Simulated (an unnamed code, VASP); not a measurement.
**Ba2TeS: VASP beside the unnamed code**

```
CELL_PARAMETERS angstrom
2.37562 1.37156 7.82254
-2.37562 1.37156 7.82254
0.00000 -2.74312 7.82254
ATOMIC_POSITIONS crystal
S 0.00000 0.00000 0.00000
Te 0.50000 0.50000 0.50000
Ba 0.25754 0.25754 0.25754
Ba 0.74246 0.74246 0.74246
```

Alike in both runs: task single point; functional PBE; k mesh 6 × 6 × 6; non-collinear spin, spin-orbit coupling.

|  | VASP | unnamed code |
| --- | --- | --- |
| version | VASP 6.6.1 | unnamed code |
| potentials or method | VASP PAW PBE potentials, release 64 (S, Te, Ba_sv) | plane waves, PAW |
| plane-wave cutoff (eV) | 520 | 420 |
| occupations | gaussian, width 0.01 eV | fixed |
| valence electrons in the cell | 32 | 42 |

```csv
,VASP,unnamed code,unnamed code less VASP
pressure (GPa),0.5,0.0,-0.42
```

VASP's potentials hold 32 valence electrons a cell and the unnamed code's 42, so a difference there can come from the potentials and not from the codes.

Run times:

|  | VASP | unnamed code |
| --- | --- | --- |
| wall time | not given | 48 s |
| run on | 1 core | 2 threads |
| processor | virtual AMD Turin | Arm Neoverse V1 |
| launch command | `mpirun -np 1 vasp_ncl > vasp.out` | `dft run input.yaml --threads 2 --pin off --max-ram 2211MiB --backend cpu --events-out ev --progress --plain --runs-dir out` |

Each run was timed once on a shared host, so it is rough. A time includes anything else that the run computed. The unnamed code was a development build. These times show the scale of the cost.
